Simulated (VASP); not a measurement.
# AlN in VASP: a series of runs

The runs below take AlN through single point, with PBE+D3(BJ).

Everything below comes from runs of VASP 6.6.1. Logs are shortened: lines on timing, memory, paths and dates and some standing lists are left out, and cuts for length are marked.

## (1) The cell of the first run

The cell holds a slab with vacuum, 4 atoms: a = 3.121 Å, b = 3.121 Å, c = 17.500 Å, α = 90.00°, β = 90.00°, γ = 120.00°.

## (2) Single point, PBE+D3(BJ) (layers slid over each other)

INCAR reads:

```
SYSTEM = AlN
PREC     = Accurate       ! precision mode
ENCUT    = 520            ! plane-wave cutoff, eV
EDIFF    = 1E-6           ! SCF threshold, eV
ISMEAR   = 0              ! smearing method
SIGMA    = 0.05           ! smearing width, eV
LREAL    = .FALSE.        ! projectors in reciprocal space
LASPH    = .TRUE.         ! aspherical terms in the spheres
NELM     = 120            ! most SCF steps
ALGO     = Normal         ! electronic algorithm
ISIF     = 2              ! what is computed and relaxed
LWAVE    = .FALSE.        ! write WAVECAR
LCHARG   = .FALSE.        ! write CHGCAR
LDIPOL   = .TRUE.       
IDIPOL   = 3            
DIPOL    = 0.5 0.5 0.381
GGA      = PE             ! functional
IVDW     = 12             ! dispersion correction
NBANDS   = 16             ! bands
GGA_COMPAT= .FALSE.      
NELMDL   = -8
```

KPOINTS reads:

```
Automatic mesh
0
G
  9 9 1
  0 0 0
```

POSCAR reads:

```
AlN
1.0
    3.1210850460      0.0000000000      0.0000000000
   -1.5605425230      2.7029389372      0.0000000000
    0.0000000000      0.0000000000     17.5000000000
Al N
2 2
Direct
    0.3333333333      0.6666666667      0.2571428571
    0.3333333333      1.0000000000      0.5057142857
    0.6666666667      0.3333333333      0.2571428571
    0.6666666667      0.6666666667      0.5057142857
```

Potentials or basis: VASP PAW PBE potentials, release 64 (Al, N).

Command:

```
$ cat potpaw_PBE.64/Al/POTCAR potpaw_PBE.64/N/POTCAR > POTCAR
$ mpirun -np 1 vasp_std > vasp.out
```

OUTCAR:

```text
SYSTEM = AlN
   PREC = Accurate
   ENCUT = 520
   EDIFF = 1E-6
   ISMEAR = 0
   LREAL = .FALSE.
   LASPH = .TRUE.
   NELM = 120
   ISIF = 2
   GGA = PE
   IVDW = 12
   NELMDL = -8
 IVDW          = 12

 ion  position               nearest neighbor table
   1  0.333  0.667  0.257-   3 1.80   3 1.80   3 1.80
   2  0.333  0.000  0.506-   4 1.80   4 1.80   4 1.80
   3  0.667  0.333  0.257-   1 1.80   1 1.80   1 1.80
   4  0.667  0.667  0.506-   2 1.80   2 1.80   2 1.80

  LATTYP: Found a hexagonal cell.
 ALAT       =     3.1210850460
 C/A-ratio  =     5.6070243976

  Lattice vectors:

 A1 = (   3.1210850460,   0.0000000000,   0.0000000000)
 A2 = (  -1.5605425230,   2.7029389372,   0.0000000000)
 A3 = (   0.0000000000,   0.0000000000,  17.5000000000)

Analysis of symmetry for initial positions (statically):
=====================================================================
 Subroutine PRICEL returns:
 Original cell was already a primitive cell.

 Routine SETGRP: Setting up the symmetry group for a
 hexagonal supercell.

 Subroutine GETGRP returns: Found  2 space group operations
 (whereof  1 operations were pure point group operations)
 out of a pool of 24 trial point group operations.

The static configuration has the point symmetry C_1 .
 The point group associated with its full space group is C_2 .

Analysis of symmetry for dynamics (positions and initial velocities):
=====================================================================
 Subroutine PRICEL returns:
 Original cell was already a primitive cell.

 Routine SETGRP: Setting up the symmetry group for a
 hexagonal supercell.

 Subroutine GETGRP returns: Found  2 space group operations
 (whereof  1 operations were pure point group operations)
 out of a pool of 24 trial point group operations.

The dynamic configuration has the point symmetry C_1 .
 The point group associated with its full space group is C_2 .

 Subroutine INISYM returns: Found  2 space group operations
 (whereof  1 operations are pure point group operations),
 and found     1 'primitive' translations

----------------------------------------------------------------------------------------

                                     Primitive cell

  volume of cell :     147.6318

  direct lattice vectors                    reciprocal lattice vectors
     3.121085046  0.000000000  0.000000000     0.320401394  0.184983831  0.000000000
    -1.560542523  2.702938937  0.000000000     0.000000000  0.369967662  0.000000000
     0.000000000  0.000000000 17.500000000     0.000000000  0.000000000  0.057142857
[... 98 lines left out ...]
   NELECT =      16.0000    total number of electrons
   NUPDOWN=      -1.0000    fix difference up-down
   EMIN   =  10.00;   EMAX   =-10.00  energy-range for DOS
   EFERMI =   0.00;   METHOD = LEGACY
   ISMEAR =     0;   SIGMA  =   0.05  broadening in eV -4-tet -1-fermi 0-gaus
   EFERMI_NEDOS =   21; number of points for ismear=-14 and -15
   IALGO  =     38    algorithm
   IMIX   =      4    mixing-type and parameters
     AMIX     =   0.40;   BMIX     =  1.00
     AMIX_MAG =   1.60;   BMIX_MAG =  1.00
  volume/ion in A,a.u.               =      36.91       249.07
  Fermi-wavevector in a.u.,A,eV,Ry     =   0.780527  1.474983  8.288984  0.609223
  Thomas-Fermi vector in A             =   1.883857
   LORBIT       =      0    0 simple, 1 ext, 2 COOP (PROOUT), +10 PAW based schemes
   GGA     = PE    functional components
   LHFCALC =     F    Hartree Fock is set to
   AEXX    =    0.0000 exact exchange contribution
   IVDW    =    12    specifies the selected vdW correction
   LEPSILON=     F    determine dielectric tensor
   LRPA    =     F    only Hartree local field effects (RPA)
 non-spin polarized calculation
 Gauss-broadening in eV      SIGMA  =   0.05
  energy-cutoff  :      520.00
  volume of cell :      147.63
 maximum number of plane-waves:      4006
   NGX = 11   NGY = 11   NGZ = 65

 dipolmoment           0.000000      0.000000      0.000166 electrons x Angstroem

 number of electron      15.9999998 magnetization

 dipolmoment           0.000000      0.000000     -0.000001 electrons x Angstroem

 Free energy of the ion-electron system (eV)
  ---------------------------------------------------
  ext. energy  EPLUGINS =         0.00000000
  ---------------------------------------------------
  free energy    TOTEN  =       -27.74868066 eV

  energy without entropy =      -27.74868066  energy(sigma->0) =      -27.74868066

 E-fermi :  -1.8245     XC(G=0):  -4.3392

 val. band max:       -2.0505718387   @ k =   0.3333   0.3333   0.0000
 cond. band min:       0.4418765445   @ k =   0.0000   0.0000   0.0000
 fundamental gap:      2.4924483832
 Fermi energy:        -1.8244841198

 k-point     1 :       0.0000    0.0000    0.0000
  band No.  band energies     occupation
      1     -15.8093      2.00000
      2     -15.7823      2.00000
      3      -4.6304      2.00000
      4      -4.1130      2.00000
      5      -2.8094      2.00000
      6      -2.8083      2.00000
[... 433 lines left out ...]
      3      -6.4008      2.00000
      4      -6.3704      2.00000
      5      -4.8768      2.00000
      6      -4.8555      2.00000
[... 8 lines left out ...]
     15       6.9998      0.00000
     16       7.6701      0.00000

 [... further k-points ...]

------------------------ aborting loop because EDIFF is reached ----------------------------------------

 vacuum level on the upper side and lower side of the slab       (xc-potential included)        -0.100        -0.100

 Edisp (eV)   -0.46641

 E8    (eV) :    -0.1853

  FORCE on cell =-STRESS in cart. coord.  units (eV):
  Direction    XX          YY          ZZ          XY          YZ          ZX
  --------------------------------------------------------------------------------------
  -------------------------------------------------------------------------------------
  Total      -0.11581    -0.08331    -0.39489    -0.02815     0.06604    -0.03813
  in kB      -1.25685    -0.90408    -4.28555    -0.30551     0.71672    -0.41380
  external pressure =       -2.15 kB  Pullay stress =        0.00 kB

 VOLUME and BASIS-vectors are now :
 -----------------------------------------------------------------------------
  energy-cutoff  :      520.00
  volume of cell :      147.63
      direct lattice vectors                 reciprocal lattice vectors
     3.121085046  0.000000000  0.000000000     0.320401394  0.184983831  0.000000000
    -1.560542523  2.702938937  0.000000000     0.000000000  0.369967662  0.000000000
     0.000000000  0.000000000 17.500000000     0.000000000  0.000000000  0.057142857

 POSITION                                       TOTAL-FORCE (eV/Angst)
 -----------------------------------------------------------------------------------
     -0.00000      1.80196      4.50000         0.008279     -0.002143      0.082728
      1.04036      0.00000      8.85000         0.002284      0.008241     -0.082728
      1.56054      0.90098      4.50000         0.000470     -0.013010      0.000491
      1.04036      1.80196      8.85000        -0.011032      0.006912     -0.000491
 -----------------------------------------------------------------------------------
    total drift:                                0.000033      0.000021     -0.000024

  FREE ENERGIE OF THE ION-ELECTRON SYSTEM (eV)
  ---------------------------------------------------
  free  energy   TOTEN  =       -28.2150917255 eV

  energy  without entropy=      -28.2150917255  energy(sigma->0) =      -28.21509173

 vacuum level on the upper side and lower side of the slab         3.139         3.141
```

It took 74 s on 1 thread of Intel Xeon (Emerald Rapids), shared host; peak memory 0.29 GiB.

Results:

- Free energy: -28.2151 eV
- Largest force: 0.083 eV/Å
- Band gap on the k mesh: 2.49 eV (least direct gap 3.25 eV)
- Dispersion energy per atom: -0.117 eV

Forces on the atoms (eV/Å):
```
Al   0.008 -0.002  0.083
Al   0.002  0.008 -0.083
N    0.000 -0.013  0.000
N   -0.011  0.007  0.000
```

Levels at points of the mesh, in eV from the valence-band top:
```tsv
k point	band 6	band 7	band 8	band 9	band 10	band 11
(0.00, 0.00, 0.00)	-0.76	-0.76	-0.75	2.49	3.61	4.92
```

Caveat: the cell differs from its parent crystal (layers slid over each other).

## (3) Single point, PBE+D3(BJ) (layers slid over each other)

INCAR reads:

```
SYSTEM = AlN
  PREC = Accurate
  ENCUT = 520
  EDIFF = 1E-6
  ISMEAR = 0
  SIGMA = 0.05
  LREAL = .False.
  LASPH = .True.
  NELM = 120
  ALGO = Normal
  ISIF = 2
  LWAVE = .False.
  LCHARG = .False.
  LDIPOL = .True.
  IDIPOL = 3
  DIPOL = 0.5 0.5 0.381
  GGA = PE
  IVDW = 12
  NBANDS = 16
  GGA_COMPAT = .False.
  NELMDL = -8
```

KPOINTS reads:

```
Automatic mesh
0
Gamma
  9 9 1
  0 0 0
```

POSCAR reads:

```
AlN
1.0
    3.1210850460      0.0000000000      0.0000000000
   -1.5605425230      2.7029389372      0.0000000000
    0.0000000000      0.0000000000     17.5000000000
Al N
2 2
Direct
    0.3333333333      0.6666666667      0.2571428571
    0.3333333333      0.8333333333      0.5057142857
    0.6666666667      0.3333333333      0.2571428571
    0.6666666667      0.5000000000      0.5057142857
```

Potentials or basis: VASP PAW PBE potentials, release 64 (Al, N).

Command:

```
$ cat potpaw_PBE.64/Al/POTCAR potpaw_PBE.64/N/POTCAR > POTCAR
$ mpirun -np 1 vasp_std > vasp.out
```

OUTCAR:

```text
SYSTEM = AlN
   PREC = Accurate
   ENCUT = 520
   EDIFF = 1E-6
   ISMEAR = 0
   LREAL = .False.
   LASPH = .True.
   NELM = 120
   ISIF = 2
   GGA = PE
   IVDW = 12
   NELMDL = -8
 IVDW          = 12

 ion  position               nearest neighbor table
   1  0.333  0.667  0.257-   3 1.80   3 1.80   3 1.80
   2  0.333  0.833  0.506-   4 1.80   4 1.80   4 1.80
   3  0.667  0.333  0.257-   1 1.80   1 1.80   1 1.80
   4  0.667  0.500  0.506-   2 1.80   2 1.80   2 1.80

[... 667 lines left out ...]
  Direction    XX          YY          ZZ          XY          YZ          ZX
  --------------------------------------------------------------------------------------
  -------------------------------------------------------------------------------------
  Total      -0.13686    -0.12598    -0.29020    -0.00943     0.06636    -0.03831
  in kB      -1.48531    -1.36719    -3.14937    -0.10229     0.72014    -0.41577
  external pressure =       -2.00 kB  Pullay stress =        0.00 kB

 VOLUME and BASIS-vectors are now :
 -----------------------------------------------------------------------------
  energy-cutoff  :      520.00
  volume of cell :      147.63
      direct lattice vectors                 reciprocal lattice vectors
     3.121085046  0.000000000  0.000000000     0.320401394  0.184983831  0.000000000
    -1.560542523  2.702938937  0.000000000     0.000000000  0.369967662  0.000000000
     0.000000000  0.000000000 17.500000000     0.000000000  0.000000000  0.057142857

 POSITION                                       TOTAL-FORCE (eV/Angst)
 -----------------------------------------------------------------------------------
     -0.00000      1.80196      4.50000         0.004789     -0.004205      0.062929
     -0.26009      2.25245      8.85000        -0.001247      0.006250     -0.062929
      1.56054      0.90098      4.50000         0.004008     -0.011033     -0.003742
      1.30045      1.35147      8.85000        -0.007551      0.008988      0.003742
 -----------------------------------------------------------------------------------
    total drift:                                0.000006      0.000005     -0.000026

  FREE ENERGIE OF THE ION-ELECTRON SYSTEM (eV)
  ---------------------------------------------------
  free  energy   TOTEN  =       -28.2050145955 eV

  energy  without entropy=      -28.2050145955  energy(sigma->0) =      -28.20501460

 vacuum level on the upper side and lower side of the slab         3.140         3.142
```

Wall time 69 s (1 thread of Intel Xeon 8481C, shared host); peak memory 0.29 GiB.

What came out:

* Free energy: -28.2050 eV
* Largest force: 0.063 eV/Å
* Band gap on the k mesh: 2.45 eV (least direct gap 3.24 eV)
* Dispersion energy per atom: -0.117 eV

Forces in eV/Å, atoms in the order of the input:
```
Al   0.005 -0.004  0.063
Al  -0.001  0.006 -0.063
N    0.004 -0.011 -0.004
N   -0.008  0.009  0.004
```

Caveat: the cell differs from its parent crystal (layers slid over each other).
